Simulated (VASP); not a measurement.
A run of VASP 6.6.1 is set up as follows.

The input INCAR:

```
SYSTEM = P
ALGO = Normal ; EDIFF = 1E-8
ENCUT = 520 ; GGA = PE
ISIF = 2 ; ISMEAR = -1
LASPH = .True. ; LCHARG = .False.
LEFG = .True. ; LREAL = .False.
LWAVE = .False. ; NBANDS = 12
NELM = 60 ; PREC = Accurate
SIGMA = 0.08
```

The input KPOINTS:

```
k-points
0
Gamma
  11 11 11
  0 0 0
```

The input POSCAR:

```
P
1.0
    0.0000000000      2.7401519736      2.7401519736
    2.7401519736      0.0000000000      2.7401519736
    2.7401519736      2.7401519736      0.0000000000
P
2
Direct
    0.0000000000      0.0000000000      0.0000000000
    0.2500000000      0.2500000000      0.2500000000
```

Potentials or basis: VASP PAW PBE potentials, release 64 (P).

Run with:

```sh
$ cat potpaw_PBE.64/P/POTCAR > POTCAR
$ mpirun -np 1 vasp_std > vasp.out
```

Task: Predict the band gap on the k mesh.

Result: Zero (bands 5 and 6 overlap by 1.73 eV).

Task: What does it give for the pressure?

Result: -0.1 GPa.

Time and hardware: the VASP run behind this (2 atoms in its input) took 26 s (wall time) on one MPI rank of AMD EPYC 7R13 (Zen 3). The host was shared with other jobs.
